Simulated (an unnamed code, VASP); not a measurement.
# One calculation of CaO, two programs

```
CELL_PARAMETERS angstrom
0.04807 2.40356 2.40356
2.40356 0.04807 2.40356
2.45163 2.45163 0.00000
ATOMIC_POSITIONS crystal
Ca 0.00000 0.00000 0.00000
O 0.50000 0.50000 0.50000
```

Alike in both runs: functional PBEsol; k mesh 8 × 8 × 8; occupations fermi-dirac, width 0.05 eV; no spin polarisation.

|  | VASP | unnamed code |
| --- | --- | --- |
| version | VASP 6.6.1 | unnamed code |
| potentials or method | VASP PAW PBE potentials, release 64 (Ca_sv, O) | unnamed-code PAW |
| plane-wave cutoff (eV) | 600 | 420 |
| valence electrons in the cell | 16 | 16 |
| task | single point | band structure |

```tsv
	VASP	unnamed code	unnamed code less VASP
gap on the k mesh at the Fermi level (eV)	3.45	3.48	+0.021
least direct gap on the mesh (eV)	3.81	3.83	+0.020
pressure (GPa)	-2.3	-2.7	-0.48
traceless stress, the component that is largest in VASP (GPa)	-3.06	-3.08	-0.023
```

VASP's potentials were made for PBE, not for PBEsol. With one functional, cell and mesh, what is left measures potentials, basis and numerics.

Cost of the runs:

|  | VASP | unnamed code |
| --- | --- | --- |
| wall time | not given | 2.9 s |
| run on | 1 core | 1 thread |
| processor | Intel Xeon 8259CL | Intel Xeon at 2.3 GHz |
| launch command | `mpirun -np 1 vasp_std > vasp.out` | `dft run input.yaml --threads 1 --pin off --max-ram 3584MiB --backend cpu --events-out ev --progress --plain --runs-dir out` |

Each time is that of a single run on a shared host, so it is rough. A run may also have computed things that aren't shown. The unnamed code was a development build. These times show the scale of the cost.
